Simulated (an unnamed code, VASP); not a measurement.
W in VASP and in the unnamed code

File INCAR:

```
PREC = Accurate
ENCUT = 520
EDIFF = 1E-6
ISMEAR = 0
SIGMA = 0.15
LREAL = F
LASPH = T
NELM = 100
ALGO = Fast
ISIF = 2
LWAVE = F
LCHARG = T
LELF = T
LVHAR = T
NBANDS = 13
```

Contents of KPOINTS:

```
regular mesh
0
Gamma
  22 22 22
```

Contents of POSCAR:

```
W
1.0
    0.0000000000      2.1829095384      1.7766700733
    2.1829095384      0.0000000000      1.7766700733
    2.1829095384      2.1829095384      0.0000000000
W
1
Direct
    0.0000000000      0.0000000000      0.0000000000
```

Input for the unnamed code:

```yaml
crystal:
  lattice:
    - [0.0, 2.1829095384, 1.7766700733]
    - [2.1829095384, 0.0, 1.7766700733]
    - [2.1829095384, 2.1829095384, 0.0]
  atoms:
    - { symbol: W, position: [0.0, 0.0, 0.0] }
basis:
  ecutwfc: 420
kpoints:
  mp_grid: { grid: [22, 22, 22] }
hamiltonian:
  xc: lda
  pseudopotentials: { kind: paw, paw: { folder: soft_1 } }
scf:
  occupations: { method: gaussian, width: 0.15 }
output:
  forces: true
  stress: true
  eigenvalues: true
```

Alike in both runs: task single point; functional LDA; k mesh 22 × 22 × 22; occupations gaussian, width 0.15 eV; no spin polarisation.

|  | VASP | unnamed code |
| --- | --- | --- |
| version | VASP 6.6.1 | unnamed code |
| potentials or method | VASP PAW LDA potentials, release 64 (W_sv) | scalar-relativistic, plane waves, PAW |
| plane-wave cutoff (eV) | 520 | 420 |
| valence electrons in the cell | 14 | 14 |

The unnamed code gave:

* gap on the k mesh at the Fermi level (eV): none
* pressure (GPa): -23.6
* traceless stress, the component that is largest in VASP (GPa): -17.61

Problem. What did VASP give for the same quantities?

Solution. gap on the k mesh at the Fermi level (eV): none; pressure (GPa): -22.3; traceless stress, the component that is largest in VASP (GPa): -17.67.

The unnamed code warns that its potentials were made for another functional, while VASP's fit it. LDA's correlation is that of Perdew and Zunger in VASP and of Perdew and Wang (1992) in the unnamed code. A gap of «none» marks a metal or a gap that the smearing closes.

Spin-orbit coupling is off throughout.

Run times:

- unnamed code: 3 s of wall time on 1 thread of an AMD EPYC 9R45 (Zen 5), started by `dft run input.yaml --threads 1 --pin off --max-ram 2048MiB --backend cpu --events-out ev --progress --plain --runs-dir out`.

Each run was timed once on a host shared with other jobs, which can slow it. A time includes anything else that the run computed. The unnamed code was a development build.
